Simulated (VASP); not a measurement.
# Ti2Co (Fd-3m) in VASP: relaxation of cell and atoms with PBEsol

Aim: the relaxation of cell and atoms of Ti2Co with PBEsol.

Program: VASP 6.6.1. These are calculated values, not measurements. Logs are shortened: lines on timing, memory, paths and dates and some standing lists are left out, and cuts for length are marked.

## Step 1: The cell of the first run

The structure is cubic, space group Fd-3m (No. 227). The conventional cell has a = 6.730 Å, b = 6.730 Å, c = 6.730 Å, α = 90.00°, β = 90.00°, γ = 90.00°. Ti (site symmetry -3m) has 6 Ti at 2.38 Å and 6 Co at 2.79 Å within 3.1 Å. Co (site symmetry -43m) has 12 Ti at 2.79 Å and 4 Co at 2.91 Å within 3.7 Å.

## Step 2: Relaxation of cell and atoms, PBEsol, collinear spin, ferromagnetic start

INCAR

```
SYSTEM = Ti2Co
PREC = Accurate ; ENCUT = 600
EDIFF = 1E-6 ; ISMEAR = -1
SIGMA = 0.15 ; LREAL = .False.
LASPH = .True. ; NELM = 150
ALGO = Normal ; ISIF = 3
LWAVE = .False. ; LCHARG = .False.
ISPIN = 2 ; MAGMOM = 0 0 0 0 2.5 2.5
LORBIT = 11 ; LMAXMIX = 4
GGA = PS ; IBRION = 2
NSW = 80 ; EDIFFG = -0.005
```

KPOINTS

```
Automatic mesh
0
Gamma
  8 8 8
  0 0 0
```

POSCAR

```
Ti2Co
1.0
    0.0000000000      3.3650000000      3.3650000000
    3.3650000000      0.0000000000      3.3650000000
    3.3650000000      3.3650000000      0.0000000000
Ti Co
4 2
Direct
    0.6250000000      0.6250000000      0.6250000000
    0.1250000000      0.6250000000      0.6250000000
    0.6250000000      0.6250000000      0.1250000000
    0.6250000000      0.1250000000      0.6250000000
    0.0000000000      0.0000000000      0.0000000000
    0.2500000000      0.2500000000      0.2500000000
```

Potentials or basis: VASP PAW PBE potentials, release 64 (Ti_sv, Co).

Command:

```bash
$ cat potpaw_PBE.64/Ti_sv/POTCAR potpaw_PBE.64/Co/POTCAR > POTCAR
$ mpirun -np 1 vasp_std > vasp.out
```

OUTCAR:

```text
SYSTEM = Ti2Co
   PREC = Accurate
   ENCUT = 600
   EDIFF = 1E-6
   ISMEAR = -1
   LREAL = .False.
   LASPH = .True.
   NELM = 150
   ISIF = 3
   ISPIN = 2
   LORBIT = 11
   GGA = PS
   IBRION = 2
   NSW = 80
   EDIFFG = -0.005

 ion  position               nearest neighbor table
   1  0.625  0.625  0.625-   2 2.38   3 2.38   4 2.38   3 2.38   4 2.38   2 2.38   6 2.79   5 2.79
                             6 2.79   5 2.79   6 2.79   5 2.79
   2  0.125  0.625  0.625-   1 2.38   3 2.38   4 2.38   1 2.38   3 2.38   4 2.38   6 2.79   5 2.79
                             5 2.79   6 2.79   5 2.79   6 2.79
   3  0.625  0.625  0.125-   1 2.38   1 2.38   2 2.38   4 2.38   4 2.38   2 2.38   6 2.79   5 2.79
                             6 2.79   5 2.79   6 2.79   5 2.79
   4  0.625  0.125  0.625-   1 2.38   3 2.38   1 2.38   2 2.38   3 2.38   2 2.38   6 2.79   5 2.79
                             6 2.79   5 2.79   6 2.79   5 2.79
   5  0.000  0.000  0.000-   1 2.79   1 2.79   1 2.79   2 2.79   3 2.79   4 2.79   4 2.79   2 2.79
                             4 2.79   3 2.79   2 2.79   3 2.79   6 2.91   6 2.91   6 2.91   6 2.91
   6  0.250  0.250  0.250-   2 2.79   3 2.79   4 2.79   1 2.79   1 2.79   1 2.79   2 2.79   2 2.79
                             3 2.79   4 2.79   3 2.79   4 2.79   5 2.91   5 2.91   5 2.91   5 2.91

  LATTYP: Found a face centered cubic cell.
 ALAT       =     6.7300000000

  Lattice vectors:

 A1 = (   0.0000000000,   3.3650000000,   3.3650000000)
 A2 = (   3.3650000000,   0.0000000000,   3.3650000000)
 A3 = (   3.3650000000,   3.3650000000,   0.0000000000)

Analysis of symmetry for initial positions (statically):
=====================================================================
 Subroutine PRICEL returns:
 Original cell was already a primitive cell.

 Routine SETGRP: Setting up the symmetry group for a
 face centered cubic supercell.

 Subroutine GETGRP returns: Found 48 space group operations
 (whereof 24 operations were pure point group operations)
 out of a pool of 48 trial point group operations.

The static configuration has the point symmetry T_d .
 The point group associated with its full space group is O_h .

Analysis of symmetry for dynamics (positions and initial velocities):
=====================================================================
 Subroutine PRICEL returns:
 Original cell was already a primitive cell.

 Routine SETGRP: Setting up the symmetry group for a
 face centered cubic supercell.

 Subroutine GETGRP returns: Found 48 space group operations
 (whereof 24 operations were pure point group operations)
 out of a pool of 48 trial point group operations.

The dynamic configuration has the point symmetry T_d .
 The point group associated with its full space group is O_h .

Analysis of structural, dynamic, and magnetic symmetry:
=====================================================================
 Subroutine PRICEL returns:
 Original cell was already a primitive cell.

 Routine SETGRP: Setting up the symmetry group for a
 face centered cubic supercell.

 Subroutine GETGRP returns: Found 48 space group operations
 (whereof 24 operations were pure point group operations)
 out of a pool of 48 trial point group operations.

The overall configuration has the point symmetry T_d .
 The point group associated with its full space group is O_h .

 Subroutine INISYM returns: Found 48 space group operations
 (whereof 24 operations are pure point group operations),
 and found     1 'primitive' translations

----------------------------------------------------------------------------------------

                                     Primitive cell

  volume of cell :      76.2053

  direct lattice vectors                    reciprocal lattice vectors
     0.000000000  3.365000000  3.365000000    -0.148588410  0.148588410  0.148588410
     3.365000000  0.000000000  3.365000000     0.148588410 -0.148588410  0.148588410
     3.365000000  3.365000000  0.000000000     0.148588410  0.148588410 -0.148588410

  length of vectors
     4.758828637  4.758828637  4.758828637     0.257362676  0.257362676  0.257362676

  position of ions in fractional coordinates (direct lattice)
     0.625000000  0.625000000  0.625000000
     0.125000000  0.625000000  0.625000000
     0.625000000  0.625000000  0.125000000
     0.625000000  0.125000000  0.625000000
     0.000000000  0.000000000  0.000000000
     0.250000000  0.250000000  0.250000000

  ion indices of the primitive-cell ions
   primitive index   ion index
                 1           1
                 2           2
                 3           3
[... 29 lines left out ...]

 Following reciprocal coordinates:
            Coordinates               Weight
  0.000000  0.000000  0.000000      1.000000
  0.125000  0.000000  0.000000      8.000000
  0.250000  0.000000  0.000000      8.000000
  0.375000  0.000000  0.000000      8.000000
  0.500000  0.000000  0.000000      4.000000
  0.125000  0.125000  0.000000      6.000000
[... 16 lines left out ...]
  0.500000  0.250000  0.125000     48.000000
 -0.375000  0.250000  0.125000     24.000000
 [... further k-points ...]
   k-points           NKPTS =     29   k-points in BZ     NKDIM =     29   number of bands    NBANDS=     42
   number of dos      NEDOS =    301   number of ions     NIONS =      6
   total plane-waves  NPLWV =  64000
   dimension x,y,z NGX =    40 NGY =   40 NGZ =   40
   dimension x,y,z NGXF=    80 NGYF=   80 NGZF=   80
   ions per type =               4   2
   NGX,Y,Z   is equivalent  to a cutoff of  13.97, 13.97, 13.97 a.u.
   NGXF,Y,Z  is equivalent  to a cutoff of  27.95, 27.95, 27.95 a.u.
 SYSTEM =  Ti2Co
   PREC   = accura    normal or accurate (medium, high low for compatibility)
   ISTART =      0    job   : 0-new  1-cont  2-samecut
   ICHARG =      2    charge: 1-file 2-atom 10-const
   ISPIN  =      2    spin polarized calculation?
   LNONCOLLINEAR =      F non collinear calculations
   LSORBIT =      F    spin-orbit coupling
   LASPH  =      T    aspherical Exc in radial PAW
   ENCUT  =  600.0 eV  44.10 Ry    6.64 a.u.   9.50  9.50  9.50*2*pi/ulx,y,z
   NELM   =    150;   NELMIN=  2; NELMDL= -5     # of ELM steps
   EDIFF  = 0.1E-05   stopping-criterion for ELM
   LREAL  =      F    real-space projection
   EDIFFG = -.5E-02   stopping-criterion for IOM
   NSW    =     80    number of steps for IOM
   IBRION =      2    ionic relax: 0-MD 1-quasi-New 2-CG
   NFREE  =      1    steps in history (QN), initial steepest desc. (CG)
   ISIF   =      3    stress and relaxation
   ISYM   =      2    0-nonsym 1-usesym 2-fastsym
   POTIM  = 0.5000    time-step for ionic-motion
   TEBEG  =    0.0;   TEEND  =   0.0 temperature during run
   PSTRESS=    0.0 pullay stress
   NELECT =      66.0000    total number of electrons
   NUPDOWN=      -1.0000    fix difference up-down
   EMIN   =  10.00;   EMAX   =-10.00  energy-range for DOS
   EFERMI =   0.00;   METHOD = LEGACY
   ISMEAR =    -1;   SIGMA  =   0.15  broadening in eV -4-tet -1-fermi 0-gaus
   EFERMI_NEDOS =   21; number of points for ismear=-14 and -15
   IALGO  =     38    algorithm
   IMIX   =      4    mixing-type and parameters
     AMIX     =   0.40;   BMIX     =  1.00
     AMIX_MAG =   1.60;   BMIX_MAG =  1.00
  volume/ion in A,a.u.               =      12.70        85.71
  Fermi-wavevector in a.u.,A,eV,Ry     =   1.560490  2.948899 33.131955  2.435130
  Thomas-Fermi vector in A             =   2.663695
   LORBIT       =     11    0 simple, 1 ext, 2 COOP (PROOUT), +10 PAW based schemes
   GGA     = PS    functional components
   LHFCALC =     F    Hartree Fock is set to
   AEXX    =    0.0000 exact exchange contribution
   IVDW    =     0    specifies the selected vdW correction
   LEPSILON=     F    determine dielectric tensor
   LRPA    =     F    only Hartree local field effects (RPA)
 conjugate gradient relaxation of ions
 spin polarized calculation
  energy-cutoff  :      600.00
  volume of cell :       76.21
 maximum number of plane-waves:      2637
 NGX is ok and might be reduce to    40

--------------------------------------- Ionic step        1  -------------------------------------------

 number of electron      66.0000001 magnetization       0.0025511

 number of electron      66.0000001 magnetization      -0.0041030

 Free energy of the ion-electron system (eV)
  ---------------------------------------------------
  ext. energy  EPLUGINS =         0.00000000
  ---------------------------------------------------
  free energy    TOTEN  =       -46.16044389 eV

  energy without entropy =      -45.52381948  energy(sigma->0) =      -45.84213169

 E-fermi :  10.0698     XC(G=0): -13.0071

 val. band max:       10.0693774939   @ k =  -0.3750   0.3750   0.0000
 cond. band min:      10.0701979328   @ k =  -0.1250   0.1250   0.0000
 fundamental gap:      0.0008204389
 Fermi energy:        10.0698167930

 spin component 1

 k-point     1 :       0.0000    0.0000    0.0000
  band No.  band energies     occupation
      1     -46.0270      1.00000
      2     -45.3092      1.00000
      3     -45.3092      1.00000
      4     -45.3092      1.00000
      5     -24.1827      1.00000
      6     -22.7475      1.00000
[... 2272 lines left out ...]
  FREE ENERGIE OF THE ION-ELECTRON SYSTEM (eV)
  ---------------------------------------------------
  free  energy   TOTEN  =       -46.5563833100 eV

  energy  without entropy=      -45.8382273631  energy(sigma->0) =      -46.19730534

[... ionic steps 4 to 7 ...]

--------------------------------------- Ionic step        8  -------------------------------------------

 number of electron      65.9999977 magnetization       0.0015088

------------------------ aborting loop because EDIFF is reached ----------------------------------------
[... 75 lines left out ...]
--------------------------------------- Ionic step       10  -------------------------------------------

 number of electron      65.9999977 magnetization       0.0011802

 Free energy of the ion-electron system (eV)
  ---------------------------------------------------
  ext. energy  EPLUGINS =         0.00000000
  ---------------------------------------------------
  free energy    TOTEN  =       -46.55633136 eV

  energy without entropy =      -45.83978305  energy(sigma->0) =      -46.19805721

 E-fermi :   8.8370     XC(G=0): -12.4479

 val. band max:        8.8307412542   @ k =   0.1250   0.0000   0.0000
 cond. band min:       8.8385976165   @ k =   0.1250   0.0000   0.0000
 fundamental gap:      0.0078563623
 Fermi energy:         8.8369610273

 spin component 1

 k-point     1 :       0.0000    0.0000    0.0000
  band No.  band energies     occupation
      1     -47.3090      1.00000
      2     -46.8016      1.00000
      3     -46.8016      1.00000
      4     -46.8016      1.00000
      5     -25.0392      1.00000
      6     -23.9653      1.00000
[... 2188 lines left out ...]
  FREE ENERGIE OF THE ION-ELECTRON SYSTEM (eV)
  ---------------------------------------------------
  free  energy   TOTEN  =       -46.5563313554 eV

  energy  without entropy=      -45.8397830548  energy(sigma->0) =      -46.19805721

 reached required accuracy - stopping structural energy minimisation

 total charge

# of ion       s       p       d       tot
------------------------------------------
    1        2.287   6.131   2.195  10.613
    2        2.287   6.131   2.195  10.613
    3        2.287   6.131   2.195  10.613
    4        2.287   6.131   2.195  10.613
    5        0.416   0.385   7.185   7.987
    6        0.416   0.385   7.185   7.987
--------------------------------------------------
tot          9.980  25.293  23.153  58.426

 magnetization (x)

# of ion       s       p       d       tot
------------------------------------------
    1       -0.000  -0.000  -0.000  -0.000
    2       -0.000  -0.000  -0.000  -0.000
    3       -0.000  -0.000  -0.000  -0.000
    4       -0.000  -0.000  -0.000  -0.000
    5        0.000  -0.000   0.001   0.001
    6        0.000  -0.000   0.001   0.001
--------------------------------------------------
tot         -0.000  -0.000   0.002   0.001
```

Wall time 35 min (1 thread of Oxide Virtual Turin-like, shared host); peak memory 0.36 GiB.

What came out:

* Free energy: -46.5563 eV
* Relaxed volume: 14.10 Å³/atom
* Relaxed cell: a = 4.927 Å, b = 4.927 Å, c = 4.927 Å, α = 60.00°, β = 60.00°, γ = 60.00°
* Space group after relaxing (to 0.1 Å): Fd-3m (No. 227)
* Energy gained by relaxing: 66.0 meV/atom
* Ionic steps: 10
* Pressure after relaxing: 0.0 GPa
* Band gap on the k mesh: zero (filled and empty bands overlap)
* Net moment: 0.00 μB per cell
* Valence electrons inside the program's atomic spheres: Ti 10.61; Co 7.99

The path:
```csv
step,energy change (eV),largest force (eV/Å),pressure (GPa),volume (Å³)
1,0.0000,0.0000,16.34,76.21
2,-0.2150,0.0000,-8.20,91.40
3,-0.3959,0.0000,-0.11,84.75
4,-0.3959,0.0000,0.11,84.58
5,-0.3959,0.0000,0.14,84.58
6,-0.3959,0.0000,0.18,84.58
7,-0.3959,0.0000,0.14,84.58
8,-0.3959,0.0000,0.20,84.58
9,-0.3959,0.0000,0.12,84.58
10,-0.3959,0.0000,-0.03,84.58
```

Final structure:
```
Ti Co
1.0
     0.00000    3.48399    3.48399
     3.48399    0.00000    3.48399
     3.48399    3.48399    0.00000
Ti Co
4 2
Cartesian
  4.3550 4.3550 4.3550
  4.3550 2.6130 2.6130
  2.6130 2.6130 4.3550
  2.6130 4.3550 2.6130
  0.0000 3.4840 3.4840
  1.7420 1.7420 1.7420
```

Caveat: the moments typed at the start vanished in this run; the PAW data sets were made with another functional, which shifts forces and pressure a little. Zero-point motion and thermal expansion aren't in these numbers.
